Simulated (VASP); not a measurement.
Runs of VASP 6.6.1 on Au. The structure is that of space group Fm-3m (No. 225), or close to it. The cells are those of the table. 

```csv
task,level,U,cell,cutoff (eV),gap on the mesh (eV),pressure (GPa)
electric field gradients,PBE,-,"a = 2.959 Å, angles 60.0°, 1 atom",400,none,-2.8
single point,PBE+U,Au d U = 4.0 eV,"a = 2.920 Å, angles 60.0°, 1 atom",500,none,(b)
single point,PBE,-,"a = 2.940 Å, angles 60.0°, 1 atom",500,none,-0.3
electric field gradients,PBE,-,"a = 2.940 Å, angles 60.0°, 1 atom",400,none,-0.2
electric field gradients,PBE,-,"a = 2.997 Å, angles 60.0°, 1 atom",400,none,-6.9
electric field gradients,PBE,-,"a = 2.920 Å, angles 60.0°, 1 atom",400,none,2.8
single point,PBE+U,Au d U = 8.0 eV,"a = 2.959 Å, angles 60.0°, 1 atom",500,none,(a)
```

Alike in all rows: potentials or basis VASP PAW PBE potentials, release 64 (Au); no spin polarisation; k mesh 14 × 14 × 14; smearing fermi-dirac 0.03 eV.

Q: Estimate the missing entries.

A: (a) -3.7; (b) 1.4.

Caveats: spin-orbit coupling is left out, which moves the levels of the heavy elements; U without spin polarisation on a metal has little footing (at least some runs); the U is typed as a test and isn't derived for this compound (at least some runs); the cell stands under tension (at least some runs).

A k mesh can miss the band edges, and the runs leave out spin-orbit coupling on Au.

A gap of «none» marks levels without a gap at the run's occupations.

Timing: 7 timed runs behind this took 10 to 18 s of wall time each (median 13 s), on one MPI rank of Intel Xeon (Emerald Rapids) or Intel Xeon 8481C. For example: PBE+U single point (2 runs), 10 to 12 s each; PBE single point, 14 s. Launch command: `mpirun -np 1 vasp_std > vasp.out`. This isn't a like-for-like benchmark. The hosts were shared, so the times are rough.
